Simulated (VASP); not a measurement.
Here is a VASP 6.6.1 calculation.

Contents of INCAR:

```
SYSTEM = MoSeS
PREC = Accurate
ENCUT = 400
EDIFF = 1E-6
ISMEAR = 0
SIGMA = 0.04
LREAL = .False.
LASPH = .True.
NELM = 120
ALGO = Normal
ISIF = 2
LWAVE = .False.
LCHARG = .False.
LDIPOL = .True.
IDIPOL = 3
DIPOL = 0.5 0.5 0.625
GGA = PS
NBANDS = 20
GGA_COMPAT = .False.
NELMDL = -8
```

KPOINTS

```
regular mesh
0
Gamma
  12 12 1
  0 0 0
```

File POSCAR:

```
MoSeS
1.0
    3.1717863436      0.0000000000      0.0000000000
   -1.5858931718      2.7468475489      0.0000000000
    0.0000000000      0.0000000000     24.9200000000
S Mo Se
1 1 1
Direct
    0.3333333333      0.6666666667      0.5611991177
    0.6666666667      0.3333333333      0.6228586135
    0.3333333333      0.6666666667      0.6914313713
```

Potentials or basis: VASP PAW PBE potentials, release 64 (S, Mo_sv, Se).

Launch:

```console
$ cat potpaw_PBE.64/S/POTCAR potpaw_PBE.64/Mo_sv/POTCAR potpaw_PBE.64/Se/POTCAR > POTCAR
$ mpirun -np 1 vasp_std > vasp.out
```

(1) Estimate the band gap on the k mesh.

(2) What does it give for the largest force?

Answers

(1) 1.70 eV (least direct gap 1.82 eV).

(2) 0.066 eV/Å.

Caveat: the PAW data sets were made with another functional, which shifts forces and pressure a little.

Time and hardware: the PBEsol single point behind this (3 atoms in its input) took 3.1 min (wall time) on one MPI rank of Intel Xeon (Emerald Rapids). The host was shared with other jobs, which can slow a run.
